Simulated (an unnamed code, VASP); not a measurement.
TePt: VASP beside the unnamed code

The input INCAR:

```
SYSTEM = TePt
ALGO = Normal ; EDIFF = 1E-6
ENCUT = 500 ; GGA = PE
GGA_COMPAT = .FALSE. ; ISIF = 2
ISMEAR = -1 ; LASPH = .TRUE.
LCHARG = .FALSE. ; LREAL = .FALSE.
LWAVE = .FALSE. ; NBANDS = 15
NELM = 120 ; PREC = Accurate
SIGMA = 0.03
```

The input KPOINTS:

```
k-points
0
G
  5 5 5
  0 0 0
```

The input POSCAR:

```
TePt
1.0
    3.5591902800      0.0000000000      0.0000000000
    0.0000000000      3.5591902800      0.0000000000
    0.0000000000      0.0000000000      3.5591902800
Pt Te
1 1
Direct
    0.0000000000      0.0000000000      0.0000000000
    0.5000000000      0.5000000000      0.5000000000
```

input.yaml

```yaml
crystal:
  lattice:
    - [3.55919028, 0.0, 0.0]
    - [0.0, 3.55919028, 0.0]
    - [0.0, 0.0, 3.55919028]
  atoms:
    - { symbol: Pt, position: [0.0, 0.0, 0.0] }
    - { symbol: Te, position: [0.5, 0.5, 0.5] }
kpoints:
  mp_grid: { grid: [5, 5, 5] }
scf:
  occupations: { method: fermi_dirac, width: 0.03 }
hamiltonian:
  xc: pbe
  pseudopotentials: { kind: all_electron, lapw: { basis_error: 0.002 } }
output:
  forces: true
  stress: true
  eigenvalues: true
```

Alike in both runs: task single point; functional PBE; k mesh 5 × 5 × 5; occupations fermi-dirac, width 0.03 eV; no spin polarisation.

```csv
,VASP,unnamed code
version,VASP 6.6.1,unnamed code
potentials or method,"VASP PAW PBE potentials, release 64 (Pt, Te), cutoff 500 eV","all-electron LAPW, scalar-relativistic"
```

|  | VASP | unnamed code | unnamed code less VASP |
| --- | --- | --- | --- |
| gap on the k mesh at the Fermi level (eV) | none | none | - |
| pressure (GPa) | -9.2 | -9.0 | +0.18 |

A gap of «none» marks a metal or a gap that the smearing closes. The unnamed code ran all-electron here, and VASP with PAW potentials.

Neither program's run includes spin-orbit coupling. Noted on the unnamed code's run: the k mesh is thin for a metal, which can move the energy by tens of meV per atom.

Run times:

|  | VASP | unnamed code |
| --- | --- | --- |
| wall time | not given | 3.5 s |
| run on | 1 core | 1 thread |
| processor | AMD EPYC 7R13 (Zen 3) | Arm Neoverse V2 |
| launch command | `mpirun -np 1 vasp_std > vasp.out` | `dft run input.yaml --threads 1 --pin off --max-ram 3072MiB --backend cpu --events-out ev --progress --plain --runs-dir out` |

Each run was timed once on a shared host, so it is rough. A run may also have computed things that aren't shown. The unnamed code was a development build. These times show the scale of the cost.
